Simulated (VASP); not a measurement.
# Cu in VASP: single point with PBE

Aim: the single point of Cu with PBE.

All numbers are computed with VASP 6.6.1; they aren't measurements. Logs are shortened: lines on timing, memory, paths and dates and some standing lists are left out, and cuts for length are marked.

### Step 1. The cell of the first run

The cell holds a slab with vacuum, 10 atoms: a = 2.531 Å, b = 2.531 Å, c = 35.589 Å, α = 90.00°, β = 90.00°, γ = 120.00°.

### Step 2. Single point, PBE

Input file INCAR:

```
SYSTEM = Cu
PREC = Accurate ; ENCUT = 520
EDIFF = 1E-6 ; ISMEAR = 0
SIGMA = 0.1 ; LREAL = .False.
LASPH = .True. ; NELM = 80
ALGO = Normal ; ISIF = 2
LWAVE = .False. ; LCHARG = .True.
LDIPOL = .True. ; IDIPOL = 3
DIPOL = 0.5 0.5 0.502 ; GGA = PE
LELF = .True. ; LVHAR = .True.
LVACPOTAV = .True. ; NBANDS = 66
```

Input file KPOINTS:

```
Automatic mesh
0
Gamma
  12 12 1
  0 0 0
```

Input file POSCAR:

```
Cu
1.0
    2.5307640294     -0.0000000029      0.0000000000
   -1.2653820122      2.1917059419      0.0000000000
    0.0000000000      0.0000000000     35.5890840906
Cu
10
Direct
    0.3333333333      0.6666666667      0.2388372788
    0.0000000000      0.0000000000      0.2968734391
    0.6666666667      0.3333333333      0.3549095993
    0.0000000000      0.0000000000      0.4129457596
    0.3333333333      0.6666666667      0.4709819199
    0.0000000000      0.0000000000      0.5305638172
    0.6666666667      0.3333333333      0.5899954102
    0.0000000000      0.0000000000      0.6493416357
    0.3333333333      0.6666666667      0.7085839147
    0.0000000000      0.0000000000      0.7680660415
```

Potentials or basis: VASP PAW PBE potentials, release 64 (Cu).

The run is started by

```console
$ cat potpaw_PBE.64/Cu/POTCAR > POTCAR
$ mpirun -np 1 vasp_std > vasp.out
```

OUTCAR:

```text
SYSTEM = Cu
   PREC = Accurate
   ENCUT = 520
   EDIFF = 1E-6
   ISMEAR = 0
   LREAL = .False.
   LASPH = .True.
   NELM = 80
   ISIF = 2
   GGA = PE

 ion  position               nearest neighbor table
   1  0.333  0.667  0.239-   2 2.53   2 2.53   2 2.53
   2  0.000  0.000  0.297-   3 2.53   3 2.53   3 2.53   1 2.53   1 2.53   1 2.53
   3  0.667  0.333  0.355-   2 2.53   2 2.53   2 2.53   4 2.53   4 2.53   4 2.53
   4  0.000  0.000  0.413-   3 2.53   5 2.53   3 2.53   5 2.53   3 2.53   5 2.53
   5  0.333  0.667  0.471-   4 2.53   4 2.53   4 2.53   6 2.58   6 2.58   6 2.58
   6  0.000  0.000  0.531-   7 2.57   7 2.57   7 2.57   5 2.58   5 2.58   5 2.58
   7  0.667  0.333  0.590-   8 2.57   8 2.57   8 2.57   6 2.57   6 2.57   6 2.57
   8  0.000  0.000  0.649-   9 2.57   9 2.57   9 2.57   7 2.57   7 2.57   7 2.57
   9  0.333  0.667  0.709-   8 2.57   8 2.57   8 2.57  10 2.57  10 2.57  10 2.57
  10  0.000  0.000  0.768-   9 2.57   9 2.57   9 2.57

  LATTYP: Found a hexagonal cell.
 ALAT       =     2.5307640294
 C/A-ratio  =    14.0625849258

  Lattice vectors:

 A1 = (   2.5307640294,  -0.0000000029,   0.0000000000)
 A2 = (  -1.2653820122,   2.1917059419,   0.0000000000)
 A3 = (   0.0000000000,   0.0000000000,  35.5890840906)

Analysis of symmetry for initial positions (statically):
=====================================================================
 Subroutine PRICEL returns:
 Original cell was already a primitive cell.

 Routine SETGRP: Setting up the symmetry group for a
 hexagonal supercell.

 Subroutine GETGRP returns: Found  6 space group operations
 (whereof  6 operations were pure point group operations)
 out of a pool of 24 trial point group operations.

The static configuration has the point symmetry C_3v.

Analysis of symmetry for dynamics (positions and initial velocities):
=====================================================================
 Subroutine PRICEL returns:
 Original cell was already a primitive cell.

 Routine SETGRP: Setting up the symmetry group for a
 hexagonal supercell.

 Subroutine GETGRP returns: Found  6 space group operations
 (whereof  6 operations were pure point group operations)
 out of a pool of 24 trial point group operations.

The dynamic configuration has the point symmetry C_3v.

 Subroutine INISYM returns: Found  6 space group operations
 (whereof  6 operations are pure point group operations),
[... 118 lines left out ...]
   NUPDOWN=      -1.0000    fix difference up-down
   EMIN   =  10.00;   EMAX   =-10.00  energy-range for DOS
   EFERMI =   0.00;   METHOD = LEGACY
   ISMEAR =     0;   SIGMA  =   0.10  broadening in eV -4-tet -1-fermi 0-gaus
   EFERMI_NEDOS =   21; number of points for ismear=-14 and -15
   IALGO  =     38    algorithm
   IMIX   =      4    mixing-type and parameters
     AMIX     =   0.40;   BMIX     =  1.00
     AMIX_MAG =   1.60;   BMIX_MAG =  1.00
  volume/ion in A,a.u.               =      19.74       133.21
  Fermi-wavevector in a.u.,A,eV,Ry     =   1.347169  2.545781 24.692735  1.814865
  Thomas-Fermi vector in A             =   2.474942
   LORBIT       =      0    0 simple, 1 ext, 2 COOP (PROOUT), +10 PAW based schemes
   GGA     = PE    functional components
   LHFCALC =     F    Hartree Fock is set to
   AEXX    =    0.0000 exact exchange contribution
   IVDW    =     0    specifies the selected vdW correction
   LEPSILON=     F    determine dielectric tensor
   LRPA    =     F    only Hartree local field effects (RPA)
 non-spin polarized calculation
 Gauss-broadening in eV      SIGMA  =   0.10
  energy-cutoff  :      520.00
  volume of cell :      197.40
 maximum number of plane-waves:      5353
 NGX is ok and might be reduce to    20

 dipolmoment           0.000000      0.000000     -0.000415 electrons x Angstroem

 number of electron     110.0000001 magnetization

 dipolmoment           0.000000      0.000000      0.001857 electrons x Angstroem

 Free energy of the ion-electron system (eV)
  ---------------------------------------------------
  ext. energy  EPLUGINS =         0.00000000
  ---------------------------------------------------
  free energy    TOTEN  =       -36.23580804 eV

  energy without entropy =      -36.20724111  energy(sigma->0) =      -36.22152458

 E-fermi :   2.5680     XC(G=0):  -8.1028

 val. band max:        2.5647938598   @ k =   0.1667   0.0000   0.0000
 cond. band min:       2.5822764032   @ k =   0.3333   0.0000   0.0000
 fundamental gap:      0.0174825434
 Fermi energy:         2.5680291084

 k-point     1 :       0.0000    0.0000    0.0000
  band No.  band energies     occupation
      1      -6.7698      2.00000
      2      -6.5109      2.00000
      3      -6.1218      2.00000
      4      -5.5819      2.00000
      5      -4.8964      2.00000
      6      -4.1792      2.00000
[... 1300 lines left out ...]
     65       7.7346      0.00000
     66       8.8791      0.00000

------------------------ aborting loop because EDIFF is reached ----------------------------------------

  FORCE on cell =-STRESS in cart. coord.  units (eV):
  Direction    XX          YY          ZZ          XY          YZ          ZX
  --------------------------------------------------------------------------------------
  -------------------------------------------------------------------------------------
  Total        3.0250476      3.0250476      2.1385150     -0.0000000      0.0000000      0.0000000
  in kB       24.5522920     24.5522920     17.3568985     -0.0000000      0.0000000      0.0000000
  external PRESSURE =      22.1538275 kB  Pullay stress =       0.0000000 kB

 VOLUME and BASIS-vectors are now :
 -----------------------------------------------------------------------------
  energy-cutoff  :      520.00
  volume of cell :      197.40
      direct lattice vectors                 reciprocal lattice vectors
     2.530764029 -0.000000003  0.000000000     0.395137590  0.228132794  0.000000000
    -1.265382012  2.191705942  0.000000000     0.000000001  0.456265588  0.000000000
     0.000000000  0.000000000 35.589084091     0.000000000  0.000000000  0.028098503

 POSITION                                       TOTAL-FORCE (eV/Angst)
 -----------------------------------------------------------------------------------
      0.00000      1.46114      8.50000        -0.000000     -0.000000     -0.194810
      0.00000      0.00000     10.56545        -0.000000     -0.000000     -0.020933
      1.26538      0.73057     12.63091        -0.000000      0.000000     -0.023664
      0.00000      0.00000     14.69636         0.000000     -0.000000     -0.008183
      0.00000      1.46114     16.76182        -0.000000      0.000000      0.217045
      0.00000      0.00000     18.88228         0.000000     -0.000000     -0.004556
      1.26538      0.73057     20.99740         0.000000      0.000000      0.001797
      0.00000      0.00000     23.10947         0.000000     -0.000000      0.004028
      0.00000      1.46114     25.21785         0.000000      0.000000      0.003812
      0.00000      0.00000     27.33477         0.000000     -0.000000      0.025464
 -----------------------------------------------------------------------------------
    total drift:                                0.000001     -0.000002      0.003687

  FREE ENERGIE OF THE ION-ELECTRON SYSTEM (eV)
  ---------------------------------------------------
  free  energy   TOTEN  =       -36.2358080443 eV

  energy  without entropy=      -36.2072411099  energy(sigma->0) =      -36.22152458

 vacuum level on the upper side and lower side of the slab         7.486         7.424
```

OSZICAR:

```text
N       E                     dE             d eps       ncg     rms          rms(c)
DAV:   1     0.107217823007E+04    0.10722E+04   -0.48606E+04  2510   0.258E+03
DAV:   2     0.115559079361E+03   -0.95662E+03   -0.92820E+03  2508   0.507E+02
DAV:   3    -0.382070134431E+02   -0.15377E+03   -0.14303E+03  2522   0.244E+02
[... 33 lines left out ...]
DAV:  37    -0.362357819158E+02   -0.25110E-05   -0.10255E-05  1822   0.568E-02    0.167E-02
DAV:  38    -0.362357951870E+02   -0.13271E-04   -0.10084E-05  2730   0.514E-02    0.119E-02
DAV:  39    -0.362358019349E+02   -0.67479E-05   -0.51903E-06  1776   0.390E-02    0.796E-03
DAV:  40    -0.362358077210E+02   -0.57861E-05   -0.40756E-06  1804   0.287E-02    0.490E-03
DAV:  41    -0.362358080443E+02   -0.32328E-06   -0.32751E-06  2166   0.230E-02
   1 F= -.36235808E+02 E0= -.36221525E+02  d E =-.285669E-01
```

It took 19 min on 1 thread of Intel Xeon Platinum 8259CL at 2.50GHz (Skylake/Cascade Lake), shared host; peak memory 0.4 GiB.

Results:

- Free energy: -36.2358 eV
- Largest force: 0.217 eV/Å
- Band gap on the k mesh: zero (bands 55 and 56 overlap by 5.28 eV)

Forces on the atoms (eV/Å):
```
Cu   0.000  0.000 -0.195
Cu   0.000  0.000 -0.021
Cu   0.000  0.000 -0.024
Cu   0.000  0.000 -0.008
Cu   0.000  0.000  0.217
Cu   0.000  0.000 -0.005
Cu   0.000  0.000  0.002
Cu   0.000  0.000  0.004
Cu   0.000  0.000  0.004
Cu   0.000  0.000  0.025
```
